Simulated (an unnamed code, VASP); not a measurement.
**ZnS: VASP beside the unnamed code**

```
CELL_PARAMETERS angstrom
3.80685 0.00000 0.00000
-1.90343 3.29683 0.00000
0.00000 0.00000 6.24759
ATOMIC_POSITIONS crystal
Zn 0.33333 0.66667 0.00540
Zn 0.66667 0.33333 0.50540
S 0.33333 0.66667 0.37960
S 0.66667 0.33333 0.87960
```

Alike in both runs: task single point; functional PBE-based screened hybrid with a share of 0.25 of exact exchange and HFSCREEN = 0.4; k mesh 4 × 4 × 2; occupations gaussian, width 0.05 eV; no spin polarisation.

```csv
,VASP,unnamed code
version,VASP 6.6.1,unnamed code
potentials or method,"VASP PAW PBE potentials, release 64 (Zn, S)","scalar-relativistic, plane waves, PAW"
plane-wave cutoff (eV),520,420
valence electrons in the cell,36,36
```

VASP gave:

- gap on the k mesh at the Fermi level (eV): 3.05
- least direct gap on the mesh (eV): 3.05
- pressure (GPa): 2.0
- traceless stress, the component that is largest in VASP (GPa): -0.32
- rms of the force components (eV/Å): 0.004

Task: Which values does the unnamed code return?

Result: gap on the k mesh at the Fermi level (eV): 3.06; least direct gap on the mesh (eV): 3.06; pressure (GPa): 2.0; traceless stress, the component that is largest in VASP (GPa): -0.32; rms of the force components (eV/Å): 0.003.

VASP's potentials were made for PBE, not for PBE-based screened hybrid. Atom by atom the forces differ by 0.001 eV/Å (rms over components). With one functional, cell and mesh, what is left measures potentials, basis and numerics. The unnamed code's warnings: stress exchange threshold loose, stress scf threshold loose.

The k mesh is coarse, so the values compare programs but aren't converged.

Time and hardware:

|  | VASP | unnamed code |
| --- | --- | --- |
| wall time | not given | 11 s |
| run on | 1 core | 4 threads |
| processor | AMD EPYC 7R43 (Zen 3) | Arm Neoverse V1 |
| launch command | `mpirun -np 1 vasp_std > vasp.out` | `dft run input.yaml --threads 4 --pin off --max-ram 8192MiB --backend cpu --events-out ev --progress --plain --runs-dir out` |

Each time is that of a single run on a shared host, so it is rough. A time includes anything else that the run computed. The unnamed code was a development build. These times show the scale of the cost.
